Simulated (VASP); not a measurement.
# TiAl24Cl4O36 in VASP: single point with PBE+D3(BJ)

Aim: the single point of TiAl24Cl4O36 with PBE+D3(BJ).

Program: VASP 6.6.1. These are calculated values, not measurements. Logs are shortened: lines on timing, memory, paths and dates and some standing lists are left out, and cuts for length are marked.

## 1. The cell of the first run

The cell holds a slab with vacuum, 65 atoms: a = 9.518 Å, b = 9.518 Å, c = 21.506 Å, α = 90.00°, β = 90.00°, γ = 120.00°.

## 2. Single point, PBE+D3(BJ), collinear spin

Input file INCAR:

```
PREC = Accurate
ENCUT = 520
EDIFF = 1E-6
ISMEAR = 0
SIGMA = 0.03
LREAL = Auto
LASPH = True
NELM = 200
ALGO = Normal
ISIF = 2
LWAVE = False
LCHARG = True
ISPIN = 2
MAGMOM = 0 0 0 0 0 0 0 0 0 0 0 0 0 0 0 0 0 0 0 0 0 0 0 0 0 0 0 0 0 0 0 0 0 0 0 0 0 0 0 0 0 0 0 0 0 0 0 0 0 0 0 0 0 0 0 0 0 0 0 0 -0.5 0.5 0 0 0
LORBIT = 11
LMAXMIX = 4
GGA = PE
IVDW = 12
LELF = True
LVHAR = True
NBANDS = 206
GGA_COMPAT = False
NELMDL = -8
```

Input file KPOINTS:

```
Automatic mesh
0
Gamma
  1 1 1
```

Input file POSCAR:

```
TiAl24Cl4O36
1.0
    9.5180000000      0.0000000000      0.0000000000
   -4.7590000000      8.2428300000      0.0000000000
    0.0000000000      0.0000000000     21.5063460000
Al O Ti Cl
24 36 1 4
Direct
    0.0000000000      0.0000000000      0.2169200000
    0.3333256900      0.1665837800      0.2972703500
   -0.0135365200     -0.0033286700      0.3801147300
    0.3333330000      0.1666670000      0.1162450000
    0.1666670000      0.3333330000      0.1941760000
    0.1657992600      0.3326373400      0.3169226800
    0.0000000000      0.5000000000      0.2169200000
    0.3353475300      0.6678171500      0.3039419300
   -0.0000384200      0.5000628000      0.3640584700
    0.3333330000      0.6666670000      0.1162450000
    0.1666670000      0.8333330000      0.1941760000
    0.1674444800      0.8332358600      0.3169115700
    0.5000000000      0.0000000000      0.2169200000
    0.8324341100      0.1646800300      0.3039466800
    0.5032760500     -0.0101056600      0.3801927600
    0.8333330000      0.1666670000      0.1162450000
    0.6666670000      0.3333330000      0.1941760000
    0.6667430300      0.3341803200      0.3168946900
    0.5000000000      0.5000000000      0.2169200000
    0.8322032500      0.6676006200      0.3038844000
    0.5104339000      0.5137168200      0.3802195100
    0.8333330000      0.6666670000      0.1162450000
    0.6666670000      0.8333330000      0.1941760000
    0.6666344800      0.8333832500      0.3146604400
    0.1531200000      0.0000000000      0.1552100000
    0.0000000000      0.1531200000      0.1552100000
    0.3468800000      0.3468800000      0.1552100000
    0.4857492000      0.1701010000      0.3660803200
    0.3299820600      0.3158978100      0.3663261300
    0.1843503400      0.0144304600      0.3660692600
    0.0112795300      0.3347628200      0.2576582000
    0.1685482700      0.1782072800      0.2582032500
    0.3228044200      0.4840403500      0.2595897400
    0.1531200000      0.5000000000      0.1552100000
    0.0000000000      0.6531200000      0.1552100000
    0.3468800000      0.8468800000      0.1552100000
    0.4951644800      0.6763048800      0.3565950500
    0.3280433400      0.8236118600      0.3546973500
    0.1804295800      0.5034661100      0.3591015800
    0.0159652300      0.8387637600      0.2595540300
    0.1652389300      0.6765130400      0.2576621000
    0.3218051800      0.9903048800      0.2581534600
    0.6531200000      0.0000000000      0.1552100000
    0.5000000000      0.1531200000      0.1552100000
    0.8468800000      0.3468800000      0.1552100000
    0.9955592400      0.1720311100      0.3547149600
    0.8229381200      0.3195732400      0.3590957400
    0.6810878800      0.0048495500      0.3566338200
    0.5095835200      0.3314323400      0.2581649200
    0.6612580800      0.1772118600      0.2595602400
    0.8234946100      0.4887335300      0.2576341500
    0.6531200000      0.5000000000      0.1552100000
    0.5000000000      0.6531200000      0.1552100000
    0.8468800000      0.8468800000      0.1552100000
    0.9965836600      0.6771352800      0.3590955000
    0.8236467600      0.8188688500      0.3565574400
    0.6764340500      0.5045325900      0.3545752200
    0.5107654300      0.8326892700      0.2559000200
    0.6673411000      0.6781731800      0.2558537800
    0.8219085200      0.9892919000      0.2559005700
    0.3332529300      0.1669686800      0.4357701000
    0.5075198000      0.4635062400      0.4783846600
    0.0363225600      0.0420874000      0.4783974800
    0.4565663200     -0.0058703700      0.4784301200
    0.3329628100      0.1673337700      0.5464414900
```

Potentials or basis: VASP PAW PBE potentials, release 64 (Al, O, Ti_sv, Cl).

Command:

```
> cat potpaw_PBE.64/Al/POTCAR potpaw_PBE.64/O/POTCAR potpaw_PBE.64/Ti_sv/POTCAR potpaw_PBE.64/Cl/POTCAR > POTCAR
> mpirun -np 1 vasp_gam > vasp.out
```

OUTCAR:

```text
PREC = Accurate
   ENCUT = 520
   EDIFF = 1E-6
   ISMEAR = 0
   LREAL = Auto
   LASPH = True
   NELM = 200
   ISIF = 2
   ISPIN = 2
   LORBIT = 11
   GGA = PE
   IVDW = 12
   NELMDL = -8
 IVDW          = 12

 ion  position               nearest neighbor table
   1  0.000  0.000  0.217-  60 1.85  40 1.86  32 1.88  25 1.97  54 1.97  26 1.97  23 2.79   5 2.79
                            11 2.79   2 3.25  14 3.32  20 3.32
   2  0.333  0.167  0.297-  42 1.83  49 1.83  32 1.83  30 2.06  28 2.06  29 2.07  12 2.78  18 2.78
                             6 2.78  61 2.98  13 3.25   1 3.25  19 3.25
   3  0.986  0.997  0.380-  56 1.70  46 1.72  30 1.83  63 2.16  24 2.99   6 3.09  61 3.10  14 3.12
                            12 3.15  20 3.17
   4  0.333  0.167  0.116-  27 1.85  25 1.85  44 1.85   5 3.22  17 3.22  11 3.22
   5  0.167  0.333  0.194-  27 1.85  26 1.85  34 1.85  31 2.02  32 2.03  33 2.03   6 2.64  19 2.79
                             1 2.79   7 2.79   4 3.22  16 3.22  10 3.22
   6  0.166  0.333  0.317-  46 1.77  39 1.81  33 1.92  32 1.95  31 1.95  29 1.96   5 2.64  14 2.76
                             8 2.78   2 2.78   9 2.93   3 3.09  21 3.15
   7  0.000  0.500  0.217-  51 1.85  31 1.85  41 1.85  34 1.97  45 1.97  35 1.97  17 2.79  11 2.79
                             5 2.79   9 3.16  20 3.34  14 3.34   8 3.34
   8  0.335  0.668  0.304-  37 1.87  38 1.87  58 1.92  39 1.93  41 1.94  33 1.94  24 2.74  12 2.76
                             6 2.78   9 3.05  15 3.12  21 3.17  13 3.32  19 3.32   7 3.34
   9  1.000  0.500  0.364-  47 1.70  55 1.71  39 1.71  12 2.93  18 2.93   6 2.93  20 3.05  14 3.05
                             8 3.05   7 3.16
[... 53 lines left out ...]
  51  0.823  0.489  0.258-   7 1.85  20 1.94  18 1.95  17 2.02
  52  0.653  0.500  0.155-  22 1.85  17 1.85  19 1.97
  53  0.500  0.653  0.155-  10 1.85  23 1.85  19 1.97
  54  0.847  0.847  0.155-  22 1.85  23 1.85   1 1.97
  55  0.997  0.677  0.359-   9 1.71  12 1.81  20 1.93
  56  0.824  0.819  0.357-   3 1.70  24 1.81  20 1.87
  57  0.676  0.505  0.355-  21 1.72  18 1.77  20 1.87
  58  0.511  0.833  0.256-  13 1.85   8 1.92  24 1.95  23 1.99
  59  0.667  0.678  0.256-  19 1.85  20 1.92  24 1.95  23 1.99
  60  0.822  0.989  0.256-   1 1.85  14 1.92  24 1.95  23 1.99
  61  0.333  0.167  0.436-  29 2.07  30 2.08  28 2.08  65 2.38  64 2.62  62 2.62  63 2.62   2 2.98
                            21 3.10   3 3.10  15 3.10
  62  0.508  0.464  0.478-  21 2.16  61 2.62
  63  0.036  0.042  0.478-   3 2.16  61 2.62
  64  0.457  0.994  0.478-  15 2.16  61 2.62
  65  0.333  0.167  0.546-  61 2.38

  LATTYP: Found a hexagonal cell.
 ALAT       =     9.5180000000
 C/A-ratio  =     2.2595446522

  Lattice vectors:

 A1 = (   9.5180000000,   0.0000000000,   0.0000000000)
 A2 = (  -4.7590000000,   8.2428300000,   0.0000000000)
 A3 = (   0.0000000000,   0.0000000000,  21.5063460000)

Analysis of symmetry for initial positions (statically):
=====================================================================
 Subroutine PRICEL returns:
 Original cell was already a primitive cell.

 Routine SETGRP: Setting up the symmetry group for a
 hexagonal supercell.

 Subroutine GETGRP returns: Found  1 space group operations
 (whereof  1 operations were pure point group operations)
 out of a pool of 24 trial point group operations.

The static configuration has the point symmetry C_1 .

Analysis of symmetry for dynamics (positions and initial velocities):
=====================================================================
 Subroutine PRICEL returns:
 Original cell was already a primitive cell.

 Routine SETGRP: Setting up the symmetry group for a
 hexagonal supercell.

 Subroutine GETGRP returns: Found  1 space group operations
 (whereof  1 operations were pure point group operations)
 out of a pool of 24 trial point group operations.

The dynamic configuration has the point symmetry C_1 .

Analysis of structural, dynamic, and magnetic symmetry:
=====================================================================
[... 213 lines left out ...]
   LREAL  =      T    real-space projection
   EDIFFG = 0.1E-04   stopping-criterion for IOM
   NSW    =      0    number of steps for IOM
   IBRION =     -1    ionic relax: 0-MD 1-quasi-New 2-CG
   NFREE  =      0    steps in history (QN), initial steepest desc. (CG)
   ISIF   =      2    stress and relaxation
   ISYM   =      2    0-nonsym 1-usesym 2-fastsym
   POTIM  = 0.5000    time-step for ionic-motion
   TEBEG  =    0.0;   TEEND  =   0.0 temperature during run
   PSTRESS=    0.0 pullay stress
   NELECT =     328.0000    total number of electrons
   NUPDOWN=      -1.0000    fix difference up-down
   EMIN   =  10.00;   EMAX   =-10.00  energy-range for DOS
   EFERMI =   0.00;   METHOD = LEGACY
   ISMEAR =     0;   SIGMA  =   0.03  broadening in eV -4-tet -1-fermi 0-gaus
   EFERMI_NEDOS =   21; number of points for ismear=-14 and -15
   IALGO  =     38    algorithm
   IMIX   =      4    mixing-type and parameters
     AMIX     =   0.40;   BMIX     =  1.00
     AMIX_MAG =   1.60;   BMIX_MAG =  1.00
  volume/ion in A,a.u.               =      25.96       175.17
  Fermi-wavevector in a.u.,A,eV,Ry     =   0.948353  1.792127 12.236711  0.899373
  Thomas-Fermi vector in A             =   2.076533
   LORBIT       =     11    0 simple, 1 ext, 2 COOP (PROOUT), +10 PAW based schemes
   GGA     = PE    functional components
   LHFCALC =     F    Hartree Fock is set to
   AEXX    =    0.0000 exact exchange contribution
   IVDW    =    12    specifies the selected vdW correction
   LEPSILON=     F    determine dielectric tensor
   LRPA    =     F    only Hartree local field effects (RPA)
 spin polarized calculation
 Gauss-broadening in eV      SIGMA  =   0.03
  energy-cutoff  :      520.00
  volume of cell :     1687.29
 maximum number of plane-waves:     22759
 NGX is ok and might be reduce to    70
   NGX = 35   NGY = 35   NGZ = 79

 number of electron     328.0000003 magnetization      -0.0000000

 number of electron     327.9999999 magnetization       0.0000000

 Free energy of the ion-electron system (eV)
  ---------------------------------------------------
  ext. energy  EPLUGINS =         0.00000000
  ---------------------------------------------------
  free energy    TOTEN  =      -448.66056783 eV

  energy without entropy =     -448.66056783  energy(sigma->0) =     -448.66056783

 E-fermi :  -0.6540     XC(G=0):  -5.0104

 val. band max:       -0.8566859965   @ k =   0.0000   0.0000   0.0000
 cond. band min:      -0.3549583535   @ k =   0.0000   0.0000   0.0000
 fundamental gap:      0.5017276430
 Fermi energy:        -0.6540401554

 spin component 1

 k-point     1 :       0.0000    0.0000    0.0000
  band No.  band energies     occupation
      1     -59.3559      1.00000
      2     -35.6076      1.00000
      3     -35.6067      1.00000
      4     -35.3951      1.00000
      5     -20.4738      1.00000
      6     -19.7817      1.00000
[... 168 lines left out ...]
    175       3.4319      0.00000
    176       3.4319      0.00000
 Fermi energy:        -0.6540401554

 spin component 2

 k-point     1 :       0.0000    0.0000    0.0000
  band No.  band energies     occupation
      1     -59.3559      1.00000
      2     -35.6076      1.00000
      3     -35.6067      1.00000
      4     -35.3951      1.00000
      5     -20.4738      1.00000
      6     -19.7817      1.00000
[... 168 lines left out ...]
    175       3.4318      0.00000
    176       3.4319      0.00000
 [bands above 176 left out]

------------------------ aborting loop because EDIFF is reached ----------------------------------------

 Edisp (eV)  -10.96074

 E8    (eV) :    -4.2852

  FORCE on cell =-STRESS in cart. coord.  units (eV):
  Direction    XX          YY          ZZ          XY          YZ          ZX
  --------------------------------------------------------------------------------------
  -------------------------------------------------------------------------------------
  Total      18.57239    18.62675   -36.77255    -0.00878    -0.02160     0.01744
  in kB      17.63558    17.68720   -34.91771    -0.00834    -0.02051     0.01656
  external pressure =        0.14 kB  Pullay stress =        0.00 kB

 VOLUME and BASIS-vectors are now :
 -----------------------------------------------------------------------------
  energy-cutoff  :      520.00
  volume of cell :     1687.29
      direct lattice vectors                 reciprocal lattice vectors
     9.518000000  0.000000000  0.000000000     0.105064089  0.060658779  0.000000000
    -4.759000000  8.242830000  0.000000000     0.000000000  0.121317557  0.000000000
     0.000000000  0.000000000 21.506346000     0.000000000  0.000000000  0.046497903

 POSITION                                       TOTAL-FORCE (eV/Angst)
 -----------------------------------------------------------------------------------
      0.00000      0.00000      4.66516        -0.227608     -0.072135     -1.990481
      2.37982      1.37312      6.39320         0.000304      0.000931      0.019529
      4.64600      8.21539      8.17488         0.022756     -0.001277      0.078575
      2.37950      1.37381      2.50001         0.000460     -0.000066      6.512342
      0.00000      2.74761      4.17602        -0.137669      0.117160     -0.714993
     -0.00494      2.74187      6.81585         0.021677     -0.005734      0.012995
[... 57 lines left out ...]
     -0.38546      8.19444     10.28928         0.006117      0.004773     -0.036379
      2.37280      1.37930     11.75196        -0.000580     -0.001100      0.000396
 -----------------------------------------------------------------------------------
    total drift:                               -0.002297      0.004240     -0.057555

  FREE ENERGIE OF THE ION-ELECTRON SYSTEM (eV)
  ---------------------------------------------------
  free  energy   TOTEN  =      -459.6213049156 eV

  energy  without entropy=     -459.6213049156  energy(sigma->0) =     -459.62130492

 total charge

# of ion       s       p       d       tot
------------------------------------------
    1        0.304   0.390   0.000   0.693
    2        0.312   0.392   0.000   0.705
    3        0.362   0.452   0.000   0.814
    4        0.354   0.325   0.000   0.679
    5        0.314   0.392   0.000   0.706
    6        0.322   0.429   0.000   0.751
[... 57 lines left out ...]
   64        1.606   3.550   0.000   5.156
   65        1.610   3.501   0.000   5.112
--------------------------------------------------
tot         72.302 159.514   1.650 233.466

 magnetization (x)

# of ion       s       p       d       tot
------------------------------------------
    1        0.000   0.000   0.000   0.000
    2        0.000   0.000   0.000   0.000
    3        0.000   0.000   0.000   0.000
    4       -0.000  -0.000   0.000  -0.000
    5        0.000   0.000   0.000   0.000
    6        0.000   0.000   0.000   0.000
[... 57 lines left out ...]
   64        0.000  -0.000   0.000  -0.000
   65       -0.000  -0.000   0.000  -0.000
--------------------------------------------------
tot          0.000  -0.000   0.000  -0.000
```

Run time: 1.6 h. Hardware: 1 thread of Intel Xeon 8259CL, shared host; peak memory 2.1 GiB.

Results:

```yaml
Free_energy: -459.6213 eV
Largest_force: 6.552 eV/Å
Net_moment: 0.00 μB per cell
Valence_electrons_inside_the_program's_atomic_spheres: Al 0.69, 0.70, 0.81, 0.68, 0.71, 0.75, 0.84, 0.72, 0.77 (each value once); O 5.09, 5.12, 5.17, 5.18, 5.22, 5.23, 5.19 (each value once); Ti 9.96; Cl 5.16, 5.11 (each value once)
Dispersion_energy_per_atom: -0.169 eV
```

Forces on the atoms (eV/Å):
```
Al  -0.228 -0.072 -1.990
Al   0.000  0.001  0.020
Al   0.023 -0.001  0.079
Al   0.000  0.000  6.512
Al  -0.138  0.117 -0.715
Al   0.022 -0.006  0.013
Al   0.002  0.000 -2.378
Al   0.001 -0.001  0.012
Al  -0.001  0.002  0.020
Al   0.040  0.022  6.552
Al  -0.031 -0.177 -0.718
Al  -0.010  0.022  0.011
Al   0.179 -0.158 -1.993
Al   0.001 -0.001  0.013
Al  -0.015  0.018  0.077
Al  -0.001 -0.046  6.552
Al   0.170  0.061 -0.719
Al  -0.015 -0.014  0.012
Al   0.045  0.234 -1.989
Al   0.001  0.000  0.011
Al  -0.012 -0.024  0.073
Al  -0.039  0.023  6.552
Al   0.000  0.000 -0.702
Al   0.000 -0.001  0.018
O    1.894  0.543 -1.194
O   -1.258  1.447 -1.206
O   -0.479 -1.912 -1.194
O    0.022  0.004 -0.034
O   -0.015  0.023 -0.044
O   -0.011 -0.024 -0.035
O   -0.003 -0.001  0.005
O   -0.010  0.000 -0.010
O   -0.004  0.001 -0.002
O    1.940  0.489 -1.221
O   -1.393  1.436 -1.222
O   -0.623 -1.815 -1.209
O   -0.003  0.013 -0.018
O    0.004 -0.012 -0.020
O    0.019  0.007 -0.010
O    0.002 -0.004  0.000
O    0.002 -0.002  0.005
O    0.004 -0.009 -0.009
O    1.819  0.662 -1.386
O   -1.417  1.370 -1.195
O   -0.546 -1.926 -1.223
O   -0.013  0.005 -0.023
O   -0.005 -0.020 -0.011
O    0.008 -0.003 -0.021
O    0.006  0.009 -0.009
O    0.001  0.004  0.000
O    0.000  0.002  0.005
O    1.883  0.367 -1.208
O   -1.485  1.244 -1.387
O   -0.336 -1.905 -1.386
O   -0.016  0.012 -0.011
O   -0.006 -0.005 -0.020
O    0.013  0.006 -0.019
O    0.004 -0.003 -0.001
O    0.000  0.003  0.001
O   -0.003 -0.004  0.000
Ti   0.004 -0.007  0.089
Cl  -0.007  0.005 -0.026
Cl   0.005 -0.002 -0.035
Cl   0.006  0.005 -0.036
Cl  -0.001 -0.001  0.000
```

Caveat: the k points lie up to 0.76 Å⁻¹ apart; there is no dipole correction, which matters where the two faces differ.
